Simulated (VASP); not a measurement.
Set up this calculation in VASP 6.6.1, as the native input.

```yaml
Task: electric field gradients
Functional: PBEsol
Potentials_or_basis: VASP PAW PBE potentials, release 64 (Ti_sv)
Cutoff: 400 eV
k_mesh: 14 × 14 × 8
Occupations: fermi-dirac, width 0.05 eV
Spin: no spin polarisation
Dipole_correction: no
Further_INCAR_settings: ALGO = Normal; EDIFF = 1e-08; NBANDS = 19
```

The structure of Ti lies in POSCAR:

```
Ti
1.0
    2.9204978818      0.0000000000      0.0000000000
   -1.4602489409      2.5292253573      0.0000000000
    0.0000000000      0.0000000000      4.6860000000
Ti
2
Direct
    0.3333333333      0.6666666667      0.2500000000
    0.6666666667      0.3333333333      0.7500000000
```

This cell differs from its parent crystal: equal xx and yy strain of -1 %.

These files were run (other wordings do the same):

INCAR

```
ALGO = Normal ; EDIFF = 1E-8
ENCUT = 400 ; GGA = PS
GGA_COMPAT = False ; ISIF = 2
ISMEAR = -1 ; LASPH = True
LCHARG = False ; LEFG = True
LREAL = False ; LWAVE = False
NBANDS = 19 ; NELM = 120
PREC = Accurate ; SIGMA = 0.05
```

KPOINTS

```
k-points
0
Gamma
  14 14 8
```

Potentials or basis: VASP PAW PBE potentials, release 64 (Ti_sv).

The run is started by

```sh
$ cat potpaw_PBE.64/Ti_sv/POTCAR > POTCAR
$ mpirun -np 1 vasp_std > vasp.out
```

It gave:

| Quantity | Value |
| --- | --- |
| Pressure | -4.8 GPa |
| Band gap on the k mesh | zero (bands 12 and 13 overlap by 1.06 eV) |
| Largest electric field gradient by atom | Ti +15.4 V/Å² |

Caveat: the cell differs from its parent crystal (equal xx and yy strain of -1 %); the cell stands under tension; without QUAD_EFG the Cq values of the log hold for a quadrupole moment of 1 mb, not for the nuclei; the PAW data sets were made with another functional, which shifts forces and pressure a little.

Run time: 69 s on 1 thread of Intel Xeon 8481C (shared host), peak memory 0.16 GiB.
